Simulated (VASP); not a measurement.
Write the native input for VASP 6.6.1 that does the following.

```yaml
Task: relaxation of the atoms
Functional: PBE
Potentials_or_basis: VASP PAW PBE potentials, release 64 (Fe, Ge_d)
Cutoff: 520 eV
k_mesh: 10 × 10 × 10
Occupations: gaussian, width 0.03 eV
Spin: no spin polarisation
Dipole_correction: no
Further_INCAR_settings: ALGO = Normal; EDIFF = 1e-06; IBRION = 2; EDIFFG = -0.005; NSW = 45
```

The structure of FeGe lies in POSCAR:

```
FeGe
1.0
    4.7460327292      0.0000000000      0.0000000000
    0.0000000000      4.7460327292      0.0000000000
    0.0000000000      0.0000000000      4.7460327292
Fe Ge
4 4
Direct
    0.1352200000      0.1352200000      0.1352200000
    0.3647800000      0.8647800000      0.6352200000
    0.6352200000      0.3647800000      0.8647800000
    0.8647800000      0.6352200000      0.3647800000
    0.8418600000      0.8418600000      0.8418600000
    0.6581400000      0.1581400000      0.3418600000
    0.3418600000      0.6581400000      0.1581400000
    0.1581400000      0.3418600000      0.6581400000
```

One way to write it, as run:

INCAR

```
PREC = Accurate ; ENCUT = 520
EDIFF = 1E-6 ; ISMEAR = 0
SIGMA = 0.03 ; LREAL = F
LASPH = T ; NELM = 60
ALGO = Normal ; ISIF = 2
LWAVE = F ; LCHARG = F
GGA = PE ; IBRION = 2
NSW = 45 ; EDIFFG = -0.005
KPAR = 4
```

KPOINTS

```
regular mesh
0
Gamma
  10 10 10
```

Potentials or basis: VASP PAW PBE potentials, release 64 (Fe, Ge_d).

Command:

```sh
$ cat potpaw_PBE.64/Fe/POTCAR potpaw_PBE.64/Ge_d/POTCAR > POTCAR
$ mpirun -np 4 vasp_std > vasp.out
```

Results of the run:

```
Energy gained by relaxing    : 9.3 meV/atom
Ionic steps                  : 5
Pressure after relaxing      : -9.4 GPa
Largest force after relaxing : 0.004 eV/Å
Band gap on the k mesh       : 0.10 eV (least direct gap 0.13 eV)
```

Wall time 3.3 min on 4 MPI ranks on Intel(R) Xeon(R) Platinum 8559C (Emerald Rapids), with other jobs on the host, peak memory 0.44 GiB a rank.
